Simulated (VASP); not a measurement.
# Pd (Fd-3m) in VASP: further runs

Pd is run at these levels: revPBE; tasks: relaxation of cell and atoms, single point.

Program: VASP 6.6.1. These are calculated values, not measurements. Logs are shortened: lines on timing, memory, paths and dates and some standing lists are left out, and cuts for length are marked.

**1. The cell of the first run**

The structure is cubic, space group Fd-3m (No. 227). The conventional cell has a = 5.416 Å, b = 5.416 Å, c = 5.416 Å, α = 90.00°, β = 90.00°, γ = 90.00°. Pd (site symmetry -43m) has 4 Pd at 2.35 Å within 3.1 Å.

This isn't the form of Pd at room conditions, which is fcc.

**2. Relaxation of cell and atoms, revPBE**

File INCAR:

```
SYSTEM = Pd
PREC = Accurate ; ENCUT = 500
EDIFF = 1E-7 ; ISMEAR = -1
SIGMA = 0.1 ; LREAL = .False.
LASPH = .True. ; NELM = 120
ALGO = Normal ; ISIF = 3
LWAVE = .False. ; LCHARG = .False.
GGA = RE ; IBRION = 2
NSW = 80 ; EDIFFG = -0.01
GGA_COMPAT = .False. ; NELMIN = 4
```

File KPOINTS:

```
regular mesh
0
Gamma
  10 10 10
  0 0 0
```

File POSCAR:

```
Pd
1.0
    0.0000000000      2.7082278367      2.7082278367
    2.7082278367      0.0000000000      2.7082278367
    2.7082278367      2.7082278367      0.0000000000
Pd
2
Direct
    0.1250000000      0.1250000000      0.1250000000
    0.8750000000      0.8750000000      0.8750000000
```

Potentials or basis: VASP PAW PBE potentials, release 64 (Pd).

On the command line:

```console
$ cat potpaw_PBE.64/Pd/POTCAR > POTCAR
$ mpirun -np 1 vasp_std > vasp.out
```

OUTCAR:

```text
SYSTEM = Pd
   PREC = Accurate
   ENCUT = 500
   EDIFF = 1E-7
   ISMEAR = -1
   LREAL = .False.
   LASPH = .True.
   NELM = 120
   ISIF = 3
   GGA = RE
   IBRION = 2
   NSW = 80
   EDIFFG = -0.01
   NELMIN = 4

 ion  position               nearest neighbor table
   1  0.125  0.125  0.125-   2 2.35   2 2.35   2 2.35   2 2.35
   2  0.875  0.875  0.875-   1 2.35   1 2.35   1 2.35   1 2.35

  LATTYP: Found a face centered cubic cell.
 ALAT       =     5.4164556734

  Lattice vectors:

 A1 = (   0.0000000000,   2.7082278367,   2.7082278367)
 A2 = (   2.7082278367,   0.0000000000,   2.7082278367)
 A3 = (   2.7082278367,   2.7082278367,   0.0000000000)

Analysis of symmetry for initial positions (statically):
=====================================================================
 Subroutine PRICEL returns:
 Original cell was already a primitive cell.

 Routine SETGRP: Setting up the symmetry group for a
 face centered cubic supercell.

 Subroutine GETGRP returns: Found 48 space group operations
 (whereof 12 operations were pure point group operations)
 out of a pool of 48 trial point group operations.

The static configuration has the point symmetry D_3d.
 The point group associated with its full space group is O_h .

Analysis of symmetry for dynamics (positions and initial velocities):
=====================================================================
 Subroutine PRICEL returns:
 Original cell was already a primitive cell.

 Routine SETGRP: Setting up the symmetry group for a
 face centered cubic supercell.

 Subroutine GETGRP returns: Found 48 space group operations
 (whereof 12 operations were pure point group operations)
 out of a pool of 48 trial point group operations.

The dynamic configuration has the point symmetry D_3d.
 The point group associated with its full space group is O_h .

 Subroutine INISYM returns: Found 48 space group operations
 (whereof 12 operations are pure point group operations),
 and found     1 'primitive' translations

----------------------------------------------------------------------------------------

                                     Primitive cell

  volume of cell :      39.7270

  direct lattice vectors                    reciprocal lattice vectors
     0.000000000  2.708227837  2.708227837    -0.184622576  0.184622576  0.184622576
     2.708227837  0.000000000  2.708227837     0.184622576 -0.184622576  0.184622576
     2.708227837  2.708227837  0.000000000     0.184622576  0.184622576 -0.184622576

  length of vectors
     3.830012537  3.830012537  3.830012537     0.319775682  0.319775682  0.319775682

  position of ions in fractional coordinates (direct lattice)
     0.125000000  0.125000000  0.125000000
     0.875000000  0.875000000  0.875000000

  ion indices of the primitive-cell ions
   primitive index   ion index
                 1           1
                 2           2

----------------------------------------------------------------------------------------

 KPOINTS: regular mesh

Automatic generation of k-mesh.
 Grid dimensions read from file:
 generate k-points for:   10   10   10

 Generating k-lattice:

  Cartesian coordinates                     Fractional coordinates (reciprocal lattice)
    -0.018462258  0.018462258  0.018462258     0.100000000  0.000000000  0.000000000
     0.018462258 -0.018462258  0.018462258     0.000000000  0.100000000  0.000000000
     0.018462258  0.018462258 -0.018462258     0.000000000  0.000000000  0.100000000

  Length of vectors
     0.031977568  0.031977568  0.031977568

  Shift w.r.t. Gamma in fractional coordinates (k-lattice)
     0.000000000  0.000000000  0.000000000

 Subroutine IBZKPT returns following result:
 ===========================================

 Found     47 irreducible k-points:

 Following reciprocal coordinates:
            Coordinates               Weight
  0.000000  0.000000  0.000000      1.000000
  0.100000  0.000000  0.000000      8.000000
  0.200000  0.000000  0.000000      8.000000
  0.300000  0.000000  0.000000      8.000000
  0.400000  0.000000  0.000000      8.000000
  0.500000  0.000000  0.000000      4.000000
[... 16 lines left out ...]
  0.300000  0.300000  0.000000      6.000000
  0.400000  0.300000  0.000000     24.000000
 [... further k-points ...]
   k-points           NKPTS =     47   k-points in BZ     NKDIM =     47   number of bands    NBANDS=     14
   number of dos      NEDOS =    301   number of ions     NIONS =      2
   total plane-waves  NPLWV =  21952
   dimension x,y,z NGX =    28 NGY =   28 NGZ =   28
   dimension x,y,z NGXF=    56 NGYF=   56 NGZF=   56
   ions per type =               2
   NGX,Y,Z   is equivalent  to a cutoff of  12.15, 12.15, 12.15 a.u.
   NGXF,Y,Z  is equivalent  to a cutoff of  24.31, 24.31, 24.31 a.u.
 SYSTEM =  Pd
   PREC   = accura    normal or accurate (medium, high low for compatibility)
   ISTART =      0    job   : 0-new  1-cont  2-samecut
   ICHARG =      2    charge: 1-file 2-atom 10-const
   ISPIN  =      1    spin polarized calculation?
   LNONCOLLINEAR =      F non collinear calculations
   LSORBIT =      F    spin-orbit coupling
   LASPH  =      T    aspherical Exc in radial PAW
   ENCUT  =  500.0 eV  36.75 Ry    6.06 a.u.   6.98  6.98  6.98*2*pi/ulx,y,z
   NELM   =    120;   NELMIN=  4; NELMDL= -5     # of ELM steps
   EDIFF  = 0.1E-06   stopping-criterion for ELM
   LREAL  =      F    real-space projection
   EDIFFG = -.1E-01   stopping-criterion for IOM
   NSW    =     80    number of steps for IOM
   IBRION =      2    ionic relax: 0-MD 1-quasi-New 2-CG
   NFREE  =      1    steps in history (QN), initial steepest desc. (CG)
   ISIF   =      3    stress and relaxation
   ISYM   =      2    0-nonsym 1-usesym 2-fastsym
   POTIM  = 0.5000    time-step for ionic-motion
   TEBEG  =    0.0;   TEEND  =   0.0 temperature during run
   PSTRESS=    0.0 pullay stress
   NELECT =      20.0000    total number of electrons
   NUPDOWN=      -1.0000    fix difference up-down
   EMIN   =  10.00;   EMAX   =-10.00  energy-range for DOS
   EFERMI =   0.00;   METHOD = LEGACY
   ISMEAR =    -1;   SIGMA  =   0.10  broadening in eV -4-tet -1-fermi 0-gaus
   EFERMI_NEDOS =   21; number of points for ismear=-14 and -15
   IALGO  =     38    algorithm
   IMIX   =      4    mixing-type and parameters
     AMIX     =   0.40;   BMIX     =  1.00
     AMIX_MAG =   1.60;   BMIX_MAG =  1.00
  volume/ion in A,a.u.               =      19.86       134.05
  Fermi-wavevector in a.u.,A,eV,Ry     =   1.302336  2.461058 23.076548  1.696078
  Thomas-Fermi vector in A             =   2.433411
   LORBIT       =      0    0 simple, 1 ext, 2 COOP (PROOUT), +10 PAW based schemes
   GGA     = RE    functional components
   LHFCALC =     F    Hartree Fock is set to
   AEXX    =    0.0000 exact exchange contribution
   IVDW    =     0    specifies the selected vdW correction
   LEPSILON=     F    determine dielectric tensor
   LRPA    =     F    only Hartree local field effects (RPA)
 conjugate gradient relaxation of ions
 non-spin polarized calculation
  energy-cutoff  :      500.00
  volume of cell :       39.73
 maximum number of plane-waves:      1025
   NGX = 13   NGY = 13   NGZ = 13

--------------------------------------- Ionic step        1  -------------------------------------------

 number of electron      20.0000005 magnetization

 Free energy of the ion-electron system (eV)
  ---------------------------------------------------
  ext. energy  EPLUGINS =         0.00000000
  ---------------------------------------------------
  free energy    TOTEN  =        -6.79945882 eV

  energy without entropy =       -6.64286231  energy(sigma->0) =       -6.72116056

 E-fermi :   6.4362     XC(G=0): -10.9666

 val. band max:        6.4138520494   @ k =   0.3000   0.1000   0.0000
 cond. band min:       6.4391241789   @ k =  -0.3000   0.4000   0.1000
 fundamental gap:      0.0252721295
 Fermi energy:         6.4361639414

 k-point     1 :       0.0000    0.0000    0.0000
  band No.  band energies     occupation
      1       0.8001      2.00000
      2       1.9402      2.00000
      3       1.9402      2.00000
      4       2.2308      2.00000
      5       2.2308      2.00000
      6       2.2308      2.00000
      7       4.6481      2.00000
      8       4.6481      2.00000
      9       4.6481      2.00000
     10       6.2592      1.70888
     11       6.2592      1.70888
     12      19.5605      0.00000
     13      19.5605      0.00000
     14      19.5837      0.00000
[... 492 lines left out ...]
  FREE ENERGIE OF THE ION-ELECTRON SYSTEM (eV)
  ---------------------------------------------------
  free  energy   TOTEN  =        -7.4795024384 eV

  energy  without entropy=       -7.3023888318  energy(sigma->0) =       -7.39094564

[... ionic steps 4 to 15 ...]

--------------------------------------- Ionic step       16  -------------------------------------------

 number of electron      20.0000001 magnetization

------------------------ aborting loop because EDIFF is reached ----------------------------------------

  FORCE on cell =-STRESS in cart. coord.  units (eV):
  Direction    XX          YY          ZZ          XY          YZ          ZX
  --------------------------------------------------------------------------------------
  -------------------------------------------------------------------------------------
  Total        0.0435643      0.0435643      0.0435643      0.0000000     -0.0000000      0.0000000
  in kB        1.3889854      1.3889854      1.3889854      0.0000000     -0.0000000      0.0000000
  external PRESSURE =       1.3889854 kB  Pullay stress =       0.0000000 kB
[... 57 lines left out ...]
  energy  without entropy=       -7.3026077105  energy(sigma->0) =       -7.39105377

--------------------------------------- Ionic step       18  -------------------------------------------

 number of electron      20.0000002 magnetization

 Free energy of the ion-electron system (eV)
  ---------------------------------------------------
  ext. energy  EPLUGINS =         0.00000000
  ---------------------------------------------------
  free energy    TOTEN  =        -7.47952409 eV

  energy without entropy =       -7.30254520  energy(sigma->0) =       -7.39103464

 E-fermi :   3.7669     XC(G=0):  -9.6327

 val. band max:        3.7616173662   @ k =   0.4000   0.2000   0.1000
 cond. band min:       3.7734196402   @ k =  -0.4000   0.3000   0.0000
 fundamental gap:      0.0118022740
 Fermi energy:         3.7669219900

 k-point     1 :       0.0000    0.0000    0.0000
  band No.  band energies     occupation
      1      -0.5292      2.00000
      2       0.6071      2.00000
      3       0.6071      2.00000
      4       0.7156      2.00000
      5       0.7156      2.00000
      6       0.7156      2.00000
      7       2.5058      1.99999
      8       2.5058      1.99999
      9       2.5058      1.99999
     10       3.5736      1.74727
     11       3.5736      1.74727
     12      15.1124      0.00000
     13      15.1124      0.00000
     14      15.1124      0.00000
[... 420 lines left out ...]
  FREE ENERGIE OF THE ION-ELECTRON SYSTEM (eV)
  ---------------------------------------------------
  free  energy   TOTEN  =        -7.4795240880 eV

  energy  without entropy=       -7.3025452004  energy(sigma->0) =       -7.39103464

 reached required accuracy - stopping structural energy minimisation
```

Wall time 2.7 min (1 thread of Intel Xeon 8481C, shared host); peak memory 0.17 GiB.

Results:

```
Free energy                           : -7.4795 eV
Relaxed volume                        : 25.17 Å³/atom
Relaxed cell                          : a = 4.145 Å, b = 4.145 Å, c = 4.145 Å, α = 60.00°, β = 60.00°, γ = 60.00°
Space group after relaxing (to 0.1 Å) : Fd-3m (No. 227)
Energy gained by relaxing             : 340.0 meV/atom
Ionic steps                           : 18
Pressure after relaxing               : 0.0 GPa
Band gap on the k mesh                : zero (bands 10 and 11 overlap by 0.34 eV)
```

Step by step:
```
step  energy change (eV)  largest force (eV/Å)  pressure (GPa)  volume (Å³)
   1              0.0000                0.0000           26.19        39.73
   2             -0.3797                0.0000           -7.01        61.48
   3             -0.6800                0.0000           -0.08        50.44
   4             -0.6800                0.0000            0.17        50.21
   5             -0.6800                0.0000            0.18        50.22
   6             -0.6800                0.0000            0.18        50.22
   7             -0.6800                0.0000            0.18        50.22
   8             -0.6800                0.0000            0.18        50.22
   9             -0.6800                0.0000            0.18        50.22
  10             -0.6800                0.0000            0.18        50.22
  11             -0.6800                0.0000            0.18        50.22
  12             -0.6800                0.0000            0.18        50.22
  13             -0.6800                0.0000            0.17        50.22
  14             -0.6800                0.0000            0.17        50.23
  15             -0.6800                0.0000            0.16        50.24
  16             -0.6800                0.0000            0.14        50.25
  17             -0.6800                0.0000            0.10        50.28
  18             -0.6801                0.0000            0.02        50.34
```

Final structure:
```
Pd
1.0
     0.00000    2.93072    2.93072
     2.93072    0.00000    2.93072
     2.93072    2.93072    0.00000
Pd
2
Direct
  0.12500 0.12500 0.12500
  0.87500 0.87500 0.87500
```

Caveat: the volume moved by over 15 % at a fixed basis, so the end points are rough; the PAW data sets were made with another functional, which shifts forces and pressure a little.

**3. Single point, revPBE (22.29 Å³/atom)**

This run uses another cell than the first one, of 22.29 Å³/atom.

File INCAR:

```
  ALGO = Normal
  EDIFF = 1E-6
  ENCUT = 500
  GGA = RE
  GGA_COMPAT = F
  ISIF = 2
  ISMEAR = -1
  LASPH = T
  LCHARG = T
  LELF = T
  LREAL = F
  LVHAR = T
  LWAVE = F
  NBANDS = 17
  NELM = 120
  PREC = Accurate
  SIGMA = 0.1
```

File KPOINTS:

```
k-points
0
Gamma
  11 11 11
```

File POSCAR:

```
Pd
1.0
    0.0000000000      2.8144946262      2.8144946262
    2.8144946262      0.0000000000      2.8144946262
    2.8144946262      2.8144946262      0.0000000000
Pd
2
Direct
    0.1250000000      0.1250000000      0.1250000000
    0.8750000000      0.8750000000      0.8750000000
```

Potentials or basis: VASP PAW PBE potentials, release 64 (Pd).

On the command line:

```console
$ cat potpaw_PBE.64/Pd/POTCAR > POTCAR
$ mpirun -np 1 vasp_std > vasp.out
```

It took 20 s on 1 thread of Intel Xeon 8481C, shared host; peak memory 0.18 GiB.

It converged, with:

* Free energy: -7.3200 eV
* Pressure: 9.9 GPa
* Band gap on the k mesh: zero (bands 10 and 11 overlap by 0.46 eV)

Levels at points of the mesh, in eV from the Fermi level:
```
           k point  band 6  band 7  band 8  band 9  band 10  band 11  band 12  band 13  band 14  band 15
(0.00, 0.00, 0.00)   -3.60   -1.51   -1.51   -1.51    -0.18    -0.18    12.30    12.30    12.30    12.69
```

Caveat: the cell stands under pressure; the PAW data sets were made with another functional, which shifts forces and pressure a little.
